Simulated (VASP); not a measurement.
HoGe4Bi:

```xyz
6
Lattice="0.0000 3.9535 3.9535 3.9535 0.0000 3.9535 3.9535 3.9535 0.0000" Properties=species:S:1:pos:R:3 pbc="T T T"
Ho    1.9767    1.9767    1.9767
Ge    4.9444    4.9444    4.9444
Ge    2.9626    2.9626    4.9444
Ge    2.9626    4.9444    2.9626
Ge    4.9444    2.9626    2.9626
Bi    0.0000    0.0000    0.0000
```

The cell was generated, and may not be a known phase.

* Program: VASP 6.6.1
* Task: relaxation of cell and atoms
* Functional: PBE
* Potentials or basis: VASP PAW PBE potentials, release 64 (Ho_3, Ge_d, Bi_d), 4f in core
* Cutoff: 500 eV
* k mesh: 8 × 8 × 8
* Occupations: gaussian, width 0.1 eV
* Spin: no spin polarisation

At the start: pressure 4.3 GPa; volume 20.60 Å³/atom.

How do energy, volume and symmetry change on relaxing?

Over 5 steps the energy falls by 15.2 meV/atom and the volume is 21.80 Å³/atom (+5.8 %); space group F-43m (No. 216, to 0.1 Å) before and after.

The path:
```csv
step,energy change (eV),largest force (eV/Å),pressure (GPa),volume (Å³)
1,0.0000,0.0078,4.26,123.59
2,-0.0785,0.0195,-1.36,133.66
3,-0.0910,0.0115,0.01,130.78
4,-0.0910,0.0120,-0.06,130.92
5,-0.0910,0.0081,0.01,130.77
```

Final structure:
```
CELL_PARAMETERS angstrom
0.00000 4.02867 4.02867
4.02867 0.00000 4.02867
4.02867 4.02867 0.00000
ATOMIC_POSITIONS crystal
Ho 0.25000 0.25000 0.25000
Ge 0.62530 0.62530 0.62530
Ge 0.62530 0.62530 0.12410
Ge 0.62530 0.12410 0.62530
Ge 0.12410 0.62530 0.62530
Bi 0.00000 0.00000 0.00000
```

Run time: the PBE cell relaxation behind this (6 atoms in its input) took 12 min on one MPI rank of Intel Xeon Platinum 8488C (Sapphire Rapids). The command was `mpirun -np 1 vasp_std > vasp.out`. The host was shared with other jobs, which can slow a run.
